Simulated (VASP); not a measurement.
# TiB (R3m) in VASP: a series of runs, part 2 of 2

VASP 6.6.1. Earlier steps stand in the parts before.

## 3. Electric field gradients, r2SCAN

File POSCAR:

```
TiB
1.0
    0.0000000000      2.1010000000      2.1010000000
    2.1010000000      0.0000000000      2.1010000000
    2.1010000000      2.1010000000      0.0000000000
Ti B
1 1
Direct
    0.2050000000      0.2050000000      0.2050000000
    0.0450000000      0.0450000000      0.0450000000
```

File INCAR.step1:

```
SYSTEM = TiB
  PREC = Accurate
  ENCUT = 520
  ISMEAR = -1
  SIGMA = 0.05
  LREAL = .False.
  LASPH = .True.
  NELM = 100
  NBANDS = 14
  GGA = PE
  ALGO = Normal
  EDIFF = 1E-4
  LWAVE = .True.
  LCHARG = .False.
```

File INCAR.step2:

```
SYSTEM = TiB
  PREC = Accurate
  ENCUT = 520
  EDIFF = 1E-8
  ISMEAR = -1
  SIGMA = 0.05
  LREAL = .False.
  LASPH = .True.
  NELM = 100
  ALGO = Normal
  ISIF = 2
  LWAVE = .False.
  LCHARG = .False.
  METAGGA = R2SCAN
  LMIXTAU = .True.
  LEFG = .True.
  NBANDS = 14
  ISTART = 1
```

File KPOINTS:

```
regular mesh
0
Gamma
  12 12 12
  0 0 0
```

Potentials or basis: VASP PAW PBE potentials, release 64 (Ti_sv, B).

On the command line:

```sh
$ cat potpaw_PBE.64/Ti_sv/POTCAR potpaw_PBE.64/B/POTCAR > POTCAR
$ cp INCAR.step1 INCAR
$ mpirun -np 1 vasp_std > vasp.out
$ cp INCAR.step2 INCAR
$ mpirun -np 1 vasp_std > vasp.out
```

OUTCAR:

```text
SYSTEM = TiB
   PREC = Accurate
   ENCUT = 520
   EDIFF = 1E-8
   ISMEAR = -1
   LREAL = .False.
   LASPH = .True.
   NELM = 100
   ISIF = 2
   METAGGA = R2SCAN
   ISTART = 1

 ion  position               nearest neighbor table
   1  0.205  0.205  0.205-   2 1.16   2 2.13   2 2.13   2 2.13
   2  0.045  0.045  0.045-   1 1.16   1 2.13   1 2.13   1 2.13

 -----------------------------------------------------------------------------
|                                                                             |
|           W    W    AA    RRRRR   N    N  II  N    N   GGGG   !!!           |
|           W    W   A  A   R    R  NN   N  II  NN   N  G    G  !!!           |
|           W    W  A    A  R    R  N N  N  II  N N  N  G       !!!           |
|           W WW W  AAAAAA  RRRRR   N  N N  II  N  N N  G  GGG   !            |
|           WW  WW  A    A  R   R   N   NN  II  N   NN  G    G                |
|           W    W  A    A  R    R  N    N  II  N    N   GGGG   !!!           |
|                                                                             |
|     The distance between some ions is very small. Please check the          |
|     nearest-neighbor list in the OUTCAR file.                               |
|     I HOPE YOU KNOW WHAT YOU ARE DOING!                                     |
|                                                                             |
 -----------------------------------------------------------------------------

  LATTYP: Found a face centered cubic cell.
 ALAT       =     4.2020000000

  Lattice vectors:

 A1 = (   0.0000000000,   2.1010000000,   2.1010000000)
 A2 = (   2.1010000000,   0.0000000000,   2.1010000000)
 A3 = (   2.1010000000,   2.1010000000,   0.0000000000)

Analysis of symmetry for initial positions (statically):
=====================================================================
 Subroutine PRICEL returns:
 Original cell was already a primitive cell.

 Routine SETGRP: Setting up the symmetry group for a
 face centered cubic supercell.

 Subroutine GETGRP returns: Found  6 space group operations
 (whereof  6 operations were pure point group operations)
 out of a pool of 48 trial point group operations.

The static configuration has the point symmetry C_3v.

Analysis of symmetry for dynamics (positions and initial velocities):
=====================================================================
 Subroutine PRICEL returns:
 Original cell was already a primitive cell.

 Routine SETGRP: Setting up the symmetry group for a
 face centered cubic supercell.

 Subroutine GETGRP returns: Found  6 space group operations
 (whereof  6 operations were pure point group operations)
 out of a pool of 48 trial point group operations.

The dynamic configuration has the point symmetry C_3v.

 Subroutine INISYM returns: Found  6 space group operations
 (whereof  6 operations are pure point group operations),
 and found     1 'primitive' translations

----------------------------------------------------------------------------------------

                                     Primitive cell

  volume of cell :      18.5485

  direct lattice vectors                    reciprocal lattice vectors
     0.000000000  2.101000000  2.101000000    -0.237981913  0.237981913  0.237981913
     2.101000000  0.000000000  2.101000000     0.237981913 -0.237981913  0.237981913
     2.101000000  2.101000000  0.000000000     0.237981913  0.237981913 -0.237981913
[... 107 lines left out ...]
  Thomas-Fermi vector in A             =   2.633430
   LORBIT       =      0    0 simple, 1 ext, 2 COOP (PROOUT), +10 PAW based schemes
   METAGGA = R2SCAN    functional components
   LHFCALC =     F    Hartree Fock is set to
   AEXX    =    0.0000 exact exchange contribution
   IVDW    =     0    specifies the selected vdW correction
   LEPSILON=     F    determine dielectric tensor
   LRPA    =     F    only Hartree local field effects (RPA)
 non-spin polarized calculation
  energy-cutoff  :      520.00
  volume of cell :       18.55
 maximum number of plane-waves:       531
 NGX is ok and might be reduce to    24
   NGX = 11   NGY = 11   NGZ = 11

 number of electron      15.0000001 magnetization

 Free energy of the ion-electron system (eV)
  ---------------------------------------------------
  ext. energy  EPLUGINS =         0.00000000
  ---------------------------------------------------
  free energy    TOTEN  =        -5.65903031 eV

  energy without entropy =       -5.64996027  energy(sigma->0) =       -5.65449529

 E-fermi :   9.5814     XC(G=0): -13.4620

 val. band max:        9.5799514444   @ k =   0.1667   0.0833  -0.1667
 cond. band min:       9.5859983241   @ k =  -0.3333   0.3333   0.1667
 fundamental gap:      0.0060468797
 Fermi energy:         9.5814397901

 k-point     1 :       0.0000    0.0000    0.0000
  band No.  band energies     occupation
      1     -49.5497      2.00000
      2     -26.0141      2.00000
      3     -23.5706      2.00000
      4     -23.5706      2.00000
      5      -0.2668      2.00000
      6       6.1618      2.00000
      7       6.1618      2.00000
      8       8.9172      2.00000
      9      12.0304      0.00000
     10      12.0304      0.00000
     11      19.5325      0.00000
     12      22.2865      0.00000
     13      22.2865      0.00000
     14      28.9284      0.00000
[... 377 lines left out ...]
      1     -49.4657      2.00000
      2     -26.1280      2.00000
      3     -24.1291      2.00000
      4     -23.6519      2.00000
      5       2.6692      2.00000
      6       5.1765      2.00000
      7       6.2038      2.00000
      8      10.1848      0.00001
      9      11.1185      0.00000
     10      13.4909      0.00000
     11      16.8518      0.00000
     12      20.5323      0.00000
     13      23.3308      0.00000
     14      25.2203      0.00000

 [... further k-points ...]
[... 5 lines left out ...]
  --------------------------------------------------------------------------------------
  -------------------------------------------------------------------------------------
  Total       21.5701208     21.5701208     21.5701208     16.9787099     16.9787099     16.9787099
  in kB     1863.1808266   1863.1808266   1863.1808266   1466.5845897   1466.5845897   1466.5845897
  external PRESSURE =    1863.1808266 kB  Pullay stress =       0.0000000 kB

 VOLUME and BASIS-vectors are now :
 -----------------------------------------------------------------------------
  energy-cutoff  :      520.00
  volume of cell :       18.55
      direct lattice vectors                 reciprocal lattice vectors
     0.000000000  2.101000000  2.101000000    -0.237981913  0.237981913  0.237981913
     2.101000000  0.000000000  2.101000000     0.237981913 -0.237981913  0.237981913
     2.101000000  2.101000000  0.000000000     0.237981913  0.237981913 -0.237981913

 POSITION                                       TOTAL-FORCE (eV/Angst)
 -----------------------------------------------------------------------------------
      0.86141      0.86141      0.86141        26.583357     26.583357     26.583357
      0.18909      0.18909      0.18909       -26.583357    -26.583357    -26.583357
 -----------------------------------------------------------------------------------
    total drift:                                0.000548      0.000548      0.000548

  FREE ENERGIE OF THE ION-ELECTRON SYSTEM (eV)
  ---------------------------------------------------
  free  energy   TOTEN  =        -5.6590303114 eV

  energy  without entropy=       -5.6499602737  energy(sigma->0) =       -5.65449529

 Electric field gradients (V/A^2)
---------------------------------------------------------------------
 ion       V_xx      V_yy      V_zz      V_xy      V_xz      V_yz
---------------------------------------------------------------------
   1      -0.000     0.000    -0.000   100.532   100.532   100.532
   2       0.000    -0.000     0.000    38.262    38.262    38.262
---------------------------------------------------------------------

 Electric field gradients after diagonalization (V/A^2)
 (convention: |V_zz| > |V_xx| > |V_yy|)
----------------------------------------------------------------------
 ion       V_xx      V_yy      V_zz     asymmetry (V_yy - V_xx)/ V_zz
----------------------------------------------------------------------
   1    -100.532  -100.532   201.064       0.000
   2     -38.262   -38.262    76.525       0.000
----------------------------------------------------------------------

           NMR quadrupolar parameters

 Cq : quadrupolar parameter    Cq=e*Q*V_zz/h
 eta: asymmetry parameters     (V_yy - V_xx)/ V_zz
 Q  : nuclear electric quadrupole moment in mb (millibarn)
----------------------------------------------------------------------
 ion       Cq(MHz)       eta       Q (mb)
----------------------------------------------------------------------
   1       0.486       0.000       1.000
   2       0.185       0.000       1.000
----------------------------------------------------------------------
```

Wall time 4.8 min (1 thread of Intel Xeon 8259CL, shared host); peak memory 0.19 GiB.

Results:

```yaml
Free_energy: -5.6590 eV
Pressure: 186.3 GPa
Largest_force: 46.044 eV/Å
Band_gap_on_the_k_mesh: zero (an odd number of electrons rules out a gap without spin polarisation)
Largest_electric_field_gradient_by_atom: Ti +201.1; B +76.5 V/Å²
```

Forces on the atoms (eV/Å):
```
Ti   26.583  26.583  26.583
B   -26.583 -26.583 -26.583
```

Stress tensor (GPa, compression positive):
```
186.32 146.66 146.66
146.66 186.32 146.66
146.66 146.66 186.32
```

Electric field gradients, principal values (V/Å²):
```tsv
atom	least	middle	greatest (by size)
1 Ti	-100.532	-100.532	201.064
2 B	-38.262	-38.262	76.525
```

Caveat: atoms lie so close that the PAW spheres overlap strongly, which falsifies energies and pressures; the cell stands under pressure; without QUAD_EFG the Cq values of the log hold for a quadrupole moment of 1 mb, not for the nuclei; the PAW data sets were made with another functional, which shifts forces and pressure a little.
